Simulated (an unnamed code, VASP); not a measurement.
Al: VASP beside the unnamed code

INCAR

```
PREC     = Accurate       # precision mode
ENCUT    = 520            # plane-wave cutoff, eV
EDIFF    = 1E-7           # SCF threshold, eV
ISMEAR   = -1             # smearing method
SIGMA    = 0.3            # smearing width, eV
LREAL    = False          # projectors in reciprocal space
LASPH    = True           # aspherical terms in the spheres
NELM     = 80             # most SCF steps
ALGO     = Normal         # electronic algorithm
ISIF     = 2              # what is computed and relaxed
LWAVE    = False          # write WAVECAR
LCHARG   = False          # write CHGCAR
NBANDS   = 8              # bands
```

The input KPOINTS:

```
regular mesh
0
Gamma
  14 14 14
```

Contents of POSCAR:

```
Al
1.0
    0.0000000000      1.9916090303      1.9916090303
    1.9916090303      0.0000000000      1.9916090303
    1.9916090303      1.9916090303      0.0000000000
Al
1
Direct
    0.0000000000      0.0000000000      0.0000000000
```

Input for the unnamed code:

```yaml
crystal:
  lattice:
    - [0.0, 1.9916090303, 1.9916090303]
    - [1.9916090303, 0.0, 1.9916090303]
    - [1.9916090303, 1.9916090303, 0.0]
  atoms:
    - { symbol: Al, position: [0.0, 0.0, 0.0] }
hamiltonian:
  xc: lda
  pseudopotentials:
    kind: paw
    paw:
      Al: "pseudopotentials/Al.paw"
basis:
  ecutwfc: 420
  fft_grid_basis: typed
kpoints:
  mp_grid: { grid: [14, 14, 14], shift: [0, 0, 0] }
magnetization:
  spin_polarized: false
scf:
  occupations: { method: fermi_dirac, width: 0.3 }
  lower_state_search: "off"
output:
  stress: true
  write_density: true
  write_potential: true
  elf: true
  volumetric_format: npy
```

Alike in both runs: task single point; functional LDA; k mesh 14 × 14 × 14; occupations fermi-dirac, width 0.3 eV; no spin polarisation.

|  | VASP | unnamed code |
| --- | --- | --- |
| version | VASP 6.6.1 | unnamed code |
| potentials or method | VASP PAW LDA potentials, release 64 (Al), cutoff 520 eV | plane waves (420 eV) with PAW, scalar-relativistic |
| valence electrons in the cell | 3 | 3 |

The unnamed code gave:

| Item | Value |
| --- | --- |
| pressure (GPa) | 0.4 |

**Question.** What did VASP give for the same quantities?

**Answer.** Pressure (GPa): 0.5.

LDA's correlation is that of Perdew and Zunger in VASP and of Perdew and Wang (1992) in the unnamed code.

Cost of the runs:

- unnamed code: 0.66 s of wall time on 2 threads of an Arm Neoverse V1, started by `dft run input.yaml --threads 2 --pin off --max-ram 5120MiB --backend cpu --events-out ev --progress --plain --runs-dir out`.

Each time is that of a single run on a shared host, so it is rough. A time includes anything else that the run computed. The unnamed code was a development build.
